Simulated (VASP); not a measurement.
The system is Fe.

```
Fe
1.0
     2.77854    0.00000    0.00000
    -1.38927    2.40628    0.00000
     0.00000    0.00000    7.56756
Fe
4
Direct
  0.00000 0.00000 0.25000
  0.00000 0.00000 0.75000
  0.33333 0.66667 0.75000
  0.66667 0.33333 0.25000
```

| Property | Result |
| --- | --- |
| Program | VASP 6.6.1 |
| Task | relaxation of cell and atoms |
| Functional | r2SCAN |
| Potentials or basis | VASP PAW PBE potentials, release 64 (Fe) |
| Cutoff | 600 eV |
| k mesh | 9 × 9 × 2 |
| Occupations | gaussian, width 0.1 eV |
| Spin | no spin polarisation |

At the start: pressure 141.4 GPa; volume 12.65 Å³/atom.

Task: How do energy, volume and symmetry change on relaxing?

Result: Over 18 steps the energy falls by 4662.3 meV/atom and the volume is 12.29 Å³/atom (-2.9 %); space group P6_3/mmc (No. 194, to 0.05 Å).

The path:
```csv
step,energy change (eV),largest force (eV/Å),pressure (GPa),volume (Å³)
1,0.0000,0.0000,141.44,50.60
2,0.2151,0.0000,-29.26,164.57
3,-12.3216,0.0000,-16.46,92.65
4,-13.0119,0.0000,-11.91,85.92
5,-13.2865,0.0000,0.03,76.93
6,-13.3163,0.0000,-3.94,79.25
7,-13.3166,0.0000,-2.95,78.62
8,-13.6112,0.0000,-3.89,74.82
9,-15.4036,0.0000,-7.63,63.30
10,-16.6315,0.0000,71.36,39.57
11,-17.3165,0.0000,-5.38,54.78
12,-18.4153,0.0000,11.72,47.22
13,-18.5645,0.0000,10.04,47.16
14,-18.5860,0.0000,9.76,47.05
15,-18.5889,0.0000,9.72,47.07
16,-18.6416,0.0000,3.35,48.39
17,-18.6491,0.0000,-0.11,49.19
18,-18.6491,0.0000,0.12,49.14
```

Final structure:
```
Fe
1.0
     3.65326    0.00000    0.00000
    -1.82663    3.16382    0.00000
     0.00000    0.00000    4.25181
Fe
4
Direct
  0.00000 0.00000 0.25000
  0.00000 0.00000 0.75000
  0.33333 0.66667 0.75000
  0.66667 0.33333 0.25000
```

Caveat: the k points lie up to 0.74 Å⁻¹ apart in the final cell; the PAW data sets were made with another functional, which shifts forces and pressure a little; the run has no spin polarisation.

The r2SCAN cell relaxation behind this (4 atoms in its input) took 70 min (wall time) on one MPI rank of AMD EPYC 7R43 (Zen 3). Launch command: `mpirun -np 1 vasp_std > vasp.out`. The host was shared, so the time is rough.
